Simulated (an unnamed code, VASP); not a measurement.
## SiMo3: VASP beside the unnamed code

The input INCAR:

```
SYSTEM = SiMo3
PREC = Accurate ; ENCUT = 520
EDIFF = 1E-6 ; ISMEAR = 0
SIGMA = 0.15 ; LREAL = .FALSE.
LASPH = .TRUE. ; NELM = 80
ALGO = Fast ; ISIF = 2
LWAVE = .FALSE. ; LCHARG = .TRUE.
GGA = PS ; LELF = .TRUE.
LVHAR = .TRUE. ; NBANDS = 56
```

Contents of KPOINTS:

```
regular mesh
0
G
  8 8 8
  0 0 0
```

File POSCAR:

```
SiMo3
1.0
    5.2505119811      0.0000000000      0.0000000000
    0.0000000000      5.2505119811      0.0000000000
    0.0000000000      0.0000000000      5.2505119811
Si Mo
2 6
Direct
    0.0000000000      0.0000000000      0.0000000000
    0.5000000000      0.5000000000      0.5000000000
    0.2500000000      0.0000000000      0.5000000000
    0.5000000000      0.7500000000      0.0000000000
    0.7500000000      0.0000000000      0.5000000000
    0.5000000000      0.2500000000      0.0000000000
    0.0000000000      0.5000000000      0.7500000000
    0.0000000000      0.5000000000      0.2500000000
```

Input for the unnamed code:

```yaml
crystal:
  lattice:
    - [5.2505119811, 0.0, 0.0]
    - [0.0, 5.2505119811, 0.0]
    - [0.0, 0.0, 5.2505119811]
  atoms:
    - { symbol: Si, position: [0.0, 0.0, 0.0] }
    - { symbol: Si, position: [0.5, 0.5, 0.5] }
    - { symbol: Mo, position: [0.25, 0.0, 0.5] }
    - { symbol: Mo, position: [0.5, 0.75, 0.0] }
    - { symbol: Mo, position: [0.75, 0.0, 0.5] }
    - { symbol: Mo, position: [0.5, 0.25, 0.0] }
    - { symbol: Mo, position: [0.0, 0.5, 0.75] }
    - { symbol: Mo, position: [0.0, 0.5, 0.25] }
basis:
  ecutwfc: 420
kpoints:
  mp_grid: { grid: [8, 8, 8] }
hamiltonian:
  xc: pbesol
scf:
  occupations: { method: gaussian, width: 0.15 }
output:
  forces: true
  stress: true
  eigenvalues: true
```

Change from the starting cell: strain +0.080 along x and y, +0.080 along z, atoms carried along.

Alike in both runs: task single point; functional PBEsol; k mesh 8 × 8 × 8; occupations gaussian, width 0.15 eV; no spin polarisation.

|  | VASP | unnamed code |
| --- | --- | --- |
| version | VASP 6.6.1 | unnamed code |
| potentials or method | VASP PAW PBE potentials, release 64 (Si, Mo_sv) | scalar-relativistic, plane waves, PAW |
| plane-wave cutoff (eV) | 520 | 420 |
| valence electrons in the cell | 92 | 92 |

```csv
,VASP,unnamed code,unnamed code less VASP
gap on the k mesh at the Fermi level (eV),none,none,-
pressure (GPa),-37.0,-37.2,-0.19
```

VASP's potentials were made for PBE, not for PBEsol. A gap of «none» marks a metal or a gap that the smearing closes. Both programs put the cell under strong tension, so it lies far from rest at this level.

Noted on VASP's run: the cell as given lies far from equilibrium.

How long it took:

|  | VASP | unnamed code |
| --- | --- | --- |
| wall time | not given | 21 s |
| run on | 1 core | 2 threads |
| processor | Intel Xeon 8259CL | AMD EPYC (Zen 3) |
| launch command | `mpirun -np 1 vasp_std > vasp.out` | `dft run input.yaml --threads 2 --pin off --max-ram 5120MiB --backend cpu --events-out ev --progress --plain --runs-dir out` |

Each time is that of a single run on a host shared with other jobs, which can slow it. A run may also have computed things that aren't shown. The unnamed code was a development build.
